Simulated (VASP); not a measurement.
A run of VASP 6.6.1:

Contents of INCAR:

```
PREC = Accurate
ENCUT = 520
EDIFF = 1E-6
ISMEAR = 0
SIGMA = 0.05
LREAL = False
LASPH = True
NELM = 120
ALGO = Normal
ISIF = 2
LWAVE = False
LCHARG = False
LDIPOL = True
IDIPOL = 3
DIPOL = 0.5 0.5 0.500
GGA = CA
NBANDS = 25
GGA_COMPAT = False
NELMDL = -8
```

The input KPOINTS:

```
regular mesh
0
Gamma
  6 6 1
```

File POSCAR:

```
MgBr2
1.0
    3.8100013907      0.0000000000      0.0000000000
   -1.9050006954      3.2995579928      0.0000000000
    0.0000000000      0.0000000000     24.3900000000
Br Mg
4 2
Direct
    0.6666666667      0.3333333334      0.3075030750
    0.3333333333      0.6666666666      0.4358343583
    0.6666666667      0.3333333334      0.5641656417
    0.3333333333      0.6666666666      0.6924969250
    0.0000000000      0.0000000000      0.3716687167
    0.0000000000      0.0000000000      0.6283312833
```

Potentials or basis: VASP PAW LDA potentials, release 64 (Br, Mg).

Command:

```sh
$ cat potpaw_LDA.64/Br/POTCAR potpaw_LDA.64/Mg/POTCAR > POTCAR
$ mpirun -np 1 vasp_std > vasp.out
```

Hardware: 1 thread of Intel Xeon 8481C, with other jobs on the host.

Q: How long does it take, and how much memory?

A: Wall time 68 s on 1 thread of Intel Xeon 8481C, with other jobs on the host, peak memory 0.3 GiB. Counts: scf iterations 16, k points 7.
